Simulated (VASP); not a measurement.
# RbAs8 (P-3m1) in VASP: single point with PBE+D3(BJ)

Aim: the single point of RbAs8 with PBE+D3(BJ).

Everything below comes from runs of VASP 6.6.1. Logs are shortened: lines on timing, memory, paths and dates and some standing lists are left out, and cuts for length are marked.

### 1 The cell of the first run

The structure is trigonal, space group P-3m1 (No. 164). The conventional cell has a = 7.215 Å, b = 7.215 Å, c = 7.090 Å, α = 90.00°, β = 90.00°, γ = 120.00°. Within 4.8 Å of Rb (site symmetry -3m) lie 12 As at 3.57 to 4.71 Å. Within 3.3 Å of As (site symmetry 3m) lie 3 As at 2.49 Å. As (site symmetry m) has 3 As at 2.49 Å within 3.3 Å.

### 2 Single point, PBE+D3(BJ)

File INCAR:

```
SYSTEM = RbAs8
PREC = Accurate
ENCUT = 510
EDIFF = 1E-6
ISMEAR = 0
SIGMA = 0.1
LREAL = .FALSE.
LASPH = .TRUE.
NELM = 120
ALGO = Normal
ISIF = 2
LWAVE = .FALSE.
LCHARG = .TRUE.
GGA = PE
IVDW = 12
LELF = .TRUE.
LVHAR = .TRUE.
NBANDS = 74
GGA_COMPAT = .FALSE.
```

File KPOINTS:

```
Automatic mesh
0
G
  3 3 4
  0 0 0
```

File POSCAR:

```
RbAs8
1.0
    7.2154818790     -0.0000000027      0.0000000000
   -3.6077409371      6.2487906091      0.0000000000
    0.0000000000      0.0000000000      7.0901398317
Rb As
1 8
Direct
    0.0000000000      0.0000000000      0.5000000000
    0.3333333333      0.6666666667      0.1027676673
    0.3371542149      0.1685771075      0.0941295707
    0.8314228925      0.6628457851      0.0941295707
    0.8314228925      0.1685771075      0.0941295707
    0.1685771075      0.8314228925      0.9058704293
    0.1685771075      0.3371542149      0.9058704293
    0.6628457851      0.8314228925      0.9058704293
    0.6666666667      0.3333333333      0.8972323327
```

Potentials or basis: VASP PAW PBE potentials, release 64 (Rb_sv, As_d).

Command:

```bash
> cat potpaw_PBE.64/Rb_sv/POTCAR potpaw_PBE.64/As_d/POTCAR > POTCAR
> mpirun -np 1 vasp_std > vasp.out
```

OUTCAR:

```text
SYSTEM = RbAs8
   PREC = Accurate
   ENCUT = 510
   EDIFF = 1E-6
   ISMEAR = 0
   LREAL = .FALSE.
   LASPH = .TRUE.
   NELM = 120
   ISIF = 2
   GGA = PE
   IVDW = 12
 IVDW          = 12

 ion  position               nearest neighbor table
   1  0.000  0.000  0.500-   4 3.57   7 3.57   8 3.57   3 3.57   5 3.57   6 3.57
   2  0.333  0.667  0.103-   6 2.49   7 2.49   8 2.49
   3  0.337  0.169  0.094-   9 2.49   7 2.49   6 2.49   1 3.57
   4  0.831  0.663  0.094-   9 2.49   8 2.49   6 2.49   1 3.57
   5  0.831  0.169  0.094-   9 2.49   8 2.49   7 2.49   1 3.57
   6  0.169  0.831  0.906-   2 2.49   3 2.49   4 2.49   1 3.57
   7  0.169  0.337  0.906-   2 2.49   3 2.49   5 2.49   1 3.57
   8  0.663  0.831  0.906-   2 2.49   4 2.49   5 2.49   1 3.57
   9  0.667  0.333  0.897-   5 2.49   4 2.49   3 2.49

  LATTYP: Found a hexagonal cell.
 ALAT       =     7.2154818790
 C/A-ratio  =     0.9826287351

  Lattice vectors:

 A1 = (   7.2154818790,  -0.0000000027,   0.0000000000)
 A2 = (  -3.6077409371,   6.2487906091,   0.0000000000)
 A3 = (   0.0000000000,   0.0000000000,   7.0901398317)

Analysis of symmetry for initial positions (statically):
=====================================================================
 Subroutine PRICEL returns:
 Original cell was already a primitive cell.

 Routine SETGRP: Setting up the symmetry group for a
 hexagonal supercell.

 Subroutine GETGRP returns: Found 12 space group operations
 (whereof 12 operations were pure point group operations)
 out of a pool of 24 trial point group operations.

The static configuration has the point symmetry D_3d.

Analysis of symmetry for dynamics (positions and initial velocities):
=====================================================================
 Subroutine PRICEL returns:
 Original cell was already a primitive cell.

 Routine SETGRP: Setting up the symmetry group for a
 hexagonal supercell.

 Subroutine GETGRP returns: Found 12 space group operations
 (whereof 12 operations were pure point group operations)
 out of a pool of 24 trial point group operations.

The dynamic configuration has the point symmetry D_3d.

 Subroutine INISYM returns: Found 12 space group operations
 (whereof 12 operations are pure point group operations),
 and found     1 'primitive' translations

----------------------------------------------------------------------------------------

                                     Primitive cell

  volume of cell :     319.6805

  direct lattice vectors                    reciprocal lattice vectors
     7.215481879 -0.000000003  0.000000000     0.138590882  0.080015483  0.000000000
    -3.607740937  6.248790609  0.000000000     0.000000000  0.160030966  0.000000000
     0.000000000  0.000000000  7.090139832     0.000000000  0.000000000  0.141040942

  length of vectors
     7.215481879  7.215481879  7.090139832     0.160030966  0.160030966  0.141040942

  position of ions in fractional coordinates (direct lattice)
     0.000000000  0.000000000  0.500000000
     0.333333333  0.666666667  0.102767667
     0.337154215  0.168577107  0.094129571
     0.831422893  0.662845785  0.094129571
     0.831422893  0.168577107  0.094129571
     0.168577107  0.831422893  0.905870429
     0.168577107  0.337154215  0.905870429
     0.662845785  0.831422893  0.905870429
     0.666666667  0.333333333  0.897232333

  ion indices of the primitive-cell ions
   primitive index   ion index
                 1           1
                 2           2
                 3           3
                 4           4
                 5           5
                 6           6
                 7           7
                 8           8
                 9           9

----------------------------------------------------------------------------------------

 KPOINTS: Automatic mesh

Automatic generation of k-mesh.
 Grid dimensions read from file:
 generate k-points for:    3    3    4

 Generating k-lattice:

  Cartesian coordinates                     Fractional coordinates (reciprocal lattice)
     0.046196961  0.026671828  0.000000000     0.333333333  0.000000000  0.000000000
     0.000000000  0.053343655  0.000000000    -0.000000000  0.333333333  0.000000000
     0.000000000  0.000000000  0.035260235     0.000000000  0.000000000  0.250000000

  Length of vectors
     0.053343655  0.053343655  0.035260235

  Shift w.r.t. Gamma in fractional coordinates (k-lattice)
     0.000000000  0.000000000  0.000000000

 Subroutine IBZKPT returns following result:
 ===========================================

 Found     10 irreducible k-points:

 Following reciprocal coordinates:
            Coordinates               Weight
  0.000000  0.000000  0.000000      1.000000
  0.333333  0.000000  0.000000      6.000000
  0.333333  0.333333  0.000000      2.000000
  0.000000  0.000000  0.250000      2.000000
  0.333333  0.000000  0.250000      6.000000
  0.000000  0.333333  0.250000      6.000000
  0.333333  0.333333  0.250000      4.000000
  0.000000  0.000000  0.500000      1.000000
  0.333333  0.000000  0.500000      6.000000
  0.333333  0.333333  0.500000      2.000000
   k-points           NKPTS =     10   k-points in BZ     NKDIM =     10   number of bands    NBANDS=     74
   number of dos      NEDOS =    301   number of ions     NIONS =      9
   total plane-waves  NPLWV = 157464
   dimension x,y,z NGX =    54 NGY =   54 NGZ =   54
   dimension x,y,z NGXF=   108 NGYF=  108 NGZF=  108
   ions per type =               1   8
   NGX,Y,Z   is equivalent  to a cutoff of  12.44, 12.44, 12.66 a.u.
   NGXF,Y,Z  is equivalent  to a cutoff of  24.88, 24.88, 25.32 a.u.
 SYSTEM =  RbAs8
   PREC   = accura    normal or accurate (medium, high low for compatibility)
   ISTART =      0    job   : 0-new  1-cont  2-samecut
   ICHARG =      2    charge: 1-file 2-atom 10-const
   ISPIN  =      1    spin polarized calculation?
   LNONCOLLINEAR =      F non collinear calculations
   LSORBIT =      F    spin-orbit coupling
   LASPH  =      T    aspherical Exc in radial PAW
   ENCUT  =  510.0 eV  37.48 Ry    6.12 a.u.  13.29 13.29 13.06*2*pi/ulx,y,z
   NELM   =    120;   NELMIN=  2; NELMDL= -5     # of ELM steps
   EDIFF  = 0.1E-05   stopping-criterion for ELM
   LREAL  =      F    real-space projection
   EDIFFG = 0.1E-04   stopping-criterion for IOM
   NSW    =      0    number of steps for IOM
   IBRION =     -1    ionic relax: 0-MD 1-quasi-New 2-CG
   NFREE  =      0    steps in history (QN), initial steepest desc. (CG)
   ISIF   =      2    stress and relaxation
   ISYM   =      2    0-nonsym 1-usesym 2-fastsym
   POTIM  = 0.5000    time-step for ionic-motion
   TEBEG  =    0.0;   TEEND  =   0.0 temperature during run
   PSTRESS=    0.0 pullay stress
   NELECT =     129.0000    total number of electrons
   NUPDOWN=      -1.0000    fix difference up-down
   EMIN   =  10.00;   EMAX   =-10.00  energy-range for DOS
   EFERMI =   0.00;   METHOD = LEGACY
   ISMEAR =     0;   SIGMA  =   0.10  broadening in eV -4-tet -1-fermi 0-gaus
   EFERMI_NEDOS =   21; number of points for ismear=-14 and -15
   IALGO  =     38    algorithm
   IMIX   =      4    mixing-type and parameters
     AMIX     =   0.40;   BMIX     =  1.00
     AMIX_MAG =   1.60;   BMIX_MAG =  1.00
  volume/ion in A,a.u.               =      35.52       239.70
  Fermi-wavevector in a.u.,A,eV,Ry     =   1.209760  2.286116 19.912401  1.463520
  Thomas-Fermi vector in A             =   2.345328
   LORBIT       =      0    0 simple, 1 ext, 2 COOP (PROOUT), +10 PAW based schemes
   GGA     = PE    functional components
   LHFCALC =     F    Hartree Fock is set to
   AEXX    =    0.0000 exact exchange contribution
   IVDW    =    12    specifies the selected vdW correction
   LEPSILON=     F    determine dielectric tensor
   LRPA    =     F    only Hartree local field effects (RPA)
 non-spin polarized calculation
 Gauss-broadening in eV      SIGMA  =   0.10
  energy-cutoff  :      510.00
  volume of cell :      319.68
 maximum number of plane-waves:      8390
 NGX is ok and might be reduce to    54

 number of electron     129.0000051 magnetization

 Free energy of the ion-electron system (eV)
  ---------------------------------------------------
  ext. energy  EPLUGINS =         0.00000000
  ---------------------------------------------------
  free energy    TOTEN  =       -39.30791340 eV

  energy without entropy =      -39.28730844  energy(sigma->0) =      -39.29761092

 E-fermi :   1.5096     XC(G=0):  -7.7043

 val. band max:        1.5061638155   @ k =   0.0000   0.0000   0.5000
 cond. band min:       1.5171490690   @ k =   0.3333   0.0000   0.5000
 fundamental gap:      0.0109852536
 Fermi energy:         1.5095935737

 k-point     1 :       0.0000    0.0000    0.0000
  band No.  band energies     occupation
      1     -35.1539      2.00000
      2     -35.1539      2.00000
      3     -35.1533      2.00000
      4     -35.1533      2.00000
      5     -35.1186      2.00000
      6     -35.1186      2.00000
[... 66 lines left out ...]
     73       3.4404      0.00000
     74       4.2509      0.00000

 k-point     2 :       0.3333    0.0000    0.0000
  band No.  band energies     occupation
      1     -35.1550      2.00000
      2     -35.1548      2.00000
      3     -35.1525      2.00000
      4     -35.1504      2.00000
      5     -35.1228      2.00000
      6     -35.1162      2.00000
[... 66 lines left out ...]
     73       4.0124      0.00000
     74       4.0273      0.00000

 k-point     3 :       0.3333    0.3333    0.0000
  band No.  band energies     occupation
      1     -35.1554      2.00000
      2     -35.1541      2.00000
      3     -35.1541      2.00000
      4     -35.1481      2.00000
      5     -35.1240      2.00000
      6     -35.1115      2.00000
[... 66 lines left out ...]
     73       4.0248      0.00000
     74       4.4827      0.00000

 k-point     4 :       0.0000    0.0000    0.2500
  band No.  band energies     occupation
      1     -35.1539      2.00000
      2     -35.1539      2.00000
      3     -35.1533      2.00000
      4     -35.1533      2.00000
      5     -35.1186      2.00000
      6     -35.1186      2.00000
[... 66 lines left out ...]
     73       3.4392      0.00000
     74       4.2812      0.00000

 k-point     5 :       0.3333    0.0000    0.2500
  band No.  band energies     occupation
      1     -35.1550      2.00000
      2     -35.1548      2.00000
      3     -35.1525      2.00000
      4     -35.1504      2.00000
      5     -35.1228      2.00000
      6     -35.1162      2.00000
[... 66 lines left out ...]
     73       3.9438      0.00000
     74       4.1704      0.00000

 k-point     6 :       0.0000    0.3333    0.2500
  band No.  band energies     occupation
      1     -35.1550      2.00000
      2     -35.1548      2.00000
      3     -35.1525      2.00000
      4     -35.1504      2.00000
      5     -35.1228      2.00000
      6     -35.1162      2.00000
[... 66 lines left out ...]
     73       4.0162      0.00000
     74       4.0632      0.00000

 k-point     7 :       0.3333    0.3333    0.2500
  band No.  band energies     occupation
      1     -35.1554      2.00000
      2     -35.1541      2.00000
      3     -35.1541      2.00000
      4     -35.1481      2.00000
      5     -35.1240      2.00000
      6     -35.1115      2.00000
[... 66 lines left out ...]
     73       4.0721      0.00000
     74       4.4271      0.00000

 k-point     8 :       0.0000    0.0000    0.5000
  band No.  band energies     occupation
      1     -35.1539      2.00000
      2     -35.1539      2.00000
      3     -35.1533      2.00000
      4     -35.1533      2.00000
      5     -35.1186      2.00000
      6     -35.1186      2.00000
[... 66 lines left out ...]
     73       3.4408      0.00000
     74       3.9392      0.00000

 k-point     9 :       0.3333    0.0000    0.5000
  band No.  band energies     occupation
      1     -35.1550      2.00000
      2     -35.1548      2.00000
      3     -35.1525      2.00000
      4     -35.1504      2.00000
      5     -35.1228      2.00000
      6     -35.1162      2.00000
[... 66 lines left out ...]
     73       3.9829      0.00000
     74       4.0907      0.00000

 k-point    10 :       0.3333    0.3333    0.5000
  band No.  band energies     occupation
      1     -35.1554      2.00000
      2     -35.1541      2.00000
      3     -35.1541      2.00000
      4     -35.1481      2.00000
      5     -35.1240      2.00000
      6     -35.1115      2.00000
[... 66 lines left out ...]
     73       4.1870      0.00000
     74       4.1922      0.00000

------------------------ aborting loop because EDIFF is reached ----------------------------------------

 Edisp (eV)   -2.34565

 E8    (eV) :    -1.0443

  FORCE on cell =-STRESS in cart. coord.  units (eV):
  Direction    XX          YY          ZZ          XY          YZ          ZX
  --------------------------------------------------------------------------------------
  -------------------------------------------------------------------------------------
  Total      -0.02249    -0.02249     0.13297    -0.00000     0.00000     0.00000
  in kB      -0.11271    -0.11271     0.66641    -0.00000     0.00000     0.00000
  external pressure =        0.15 kB  Pullay stress =        0.00 kB

 VOLUME and BASIS-vectors are now :
 -----------------------------------------------------------------------------
  energy-cutoff  :      510.00
  volume of cell :      319.68
      direct lattice vectors                 reciprocal lattice vectors
     7.215481879 -0.000000003  0.000000000     0.138590882  0.080015483  0.000000000
    -3.607740937  6.248790609  0.000000000     0.000000000  0.160030966  0.000000000
     0.000000000  0.000000000  7.090139832     0.000000000  0.000000000  0.141040942

 POSITION                                       TOTAL-FORCE (eV/Angst)
 -----------------------------------------------------------------------------------
      0.00000      0.00000      3.54507         0.000000     -0.000000      0.000000
      0.00000      4.16586      0.72864         0.000000     -0.000000      0.011663
      1.82455      1.05340      0.66739        -0.005665     -0.003270      0.007481
      3.60774      4.14198      0.66739         0.000000      0.006541      0.007481
      5.39093      1.05340      0.66739         0.005665     -0.003270      0.007481
     -1.78319      5.19539      6.42275        -0.005665      0.003270     -0.007481
      0.00000      2.10681      6.42275        -0.000000     -0.006541     -0.007481
      1.78319      5.19539      6.42275         0.005665      0.003270     -0.007481
      3.60774      2.08293      6.36150         0.000000      0.000000     -0.011663
 -----------------------------------------------------------------------------------
    total drift:                                0.000000     -0.000000     -0.000000

  FREE ENERGIE OF THE ION-ELECTRON SYSTEM (eV)
  ---------------------------------------------------
  free  energy   TOTEN  =       -41.6535596725 eV

  energy  without entropy=      -41.6329547165  energy(sigma->0) =      -41.64325719
```

Wall time 5.8 min (1 thread of AMD EPYC 7R13 (Zen 3), shared host); peak memory 0.44 GiB.

Results:

| Property | Result |
| --- | --- |
| Free energy | -41.6536 eV |
| Pressure | 0.0 GPa |
| Largest force | 0.012 eV/Å |
| Band gap on the k mesh | zero (an odd number of electrons rules out a gap without spin polarisation) |
| Dispersion energy per atom | -0.261 eV |

Forces on the atoms (eV/Å):
```
Rb   0.000  0.000  0.000
As   0.000  0.000  0.012
As  -0.006 -0.003  0.007
As   0.000  0.007  0.007
As   0.006 -0.003  0.007
As  -0.006  0.003 -0.007
As   0.000 -0.007 -0.007
As   0.006  0.003 -0.007
As   0.000  0.000 -0.012
```

Caveat: an odd number of electrons without spin polarisation forces a metal; a magnetic or distorted state may lie lower.
